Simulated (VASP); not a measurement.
Set up this calculation in VASP 6.6.1, as the native input.

| Item | Value |
| --- | --- |
| Task | single point |
| Functional | PBE |
| Potentials or basis | VASP PAW PBE potentials, release 64 (Zn) |
| Cutoff | 520 eV |
| k mesh | 18 × 18 × 8 |
| Occupations | fermi-dirac, width 0.15 eV |
| Spin | no spin polarisation |
| Dipole correction | no |
| Further INCAR settings | ALGO = Normal; EDIFF = 1e-06; NBANDS = 19 |

The structure of Zn lies in POSCAR:

```
Zn
1.0
    2.6409132399      0.0000000000      0.0000000000
   -1.3204566200      2.2870979549      0.0000000000
    0.0000000000      0.0000000000      5.0619260927
Zn
2
Direct
    0.3333333333      0.6666666667      0.2500000000
    0.6666666667      0.3333333333      0.7500000000
```

The input as run:

INCAR

```
SYSTEM = Zn
  PREC = Accurate
  ENCUT = 520
  EDIFF = 1E-6
  ISMEAR = -1
  SIGMA = 0.15
  LREAL = .FALSE.
  LASPH = .TRUE.
  NELM = 60
  ALGO = Normal
  ISIF = 2
  LWAVE = .FALSE.
  LCHARG = .FALSE.
  GGA = PE
  NBANDS = 19
```

KPOINTS

```
Automatic mesh
0
G
  18 18 8
  0 0 0
```

Potentials or basis: VASP PAW PBE potentials, release 64 (Zn).

Run with:

```bash
$ cat potpaw_PBE.64/Zn/POTCAR > POTCAR
$ mpirun -np 1 vasp_std > vasp.out
```

Results of the run:

```
Pressure               : 0.4 GPa
Band gap on the k mesh : zero (bands 12 and 13 overlap by 5.14 eV)
```

It took 30 s on 1 thread of Intel(R) Xeon(R) 6975P-C (Granite Rapids) (shared host), peak memory 0.2 GiB.
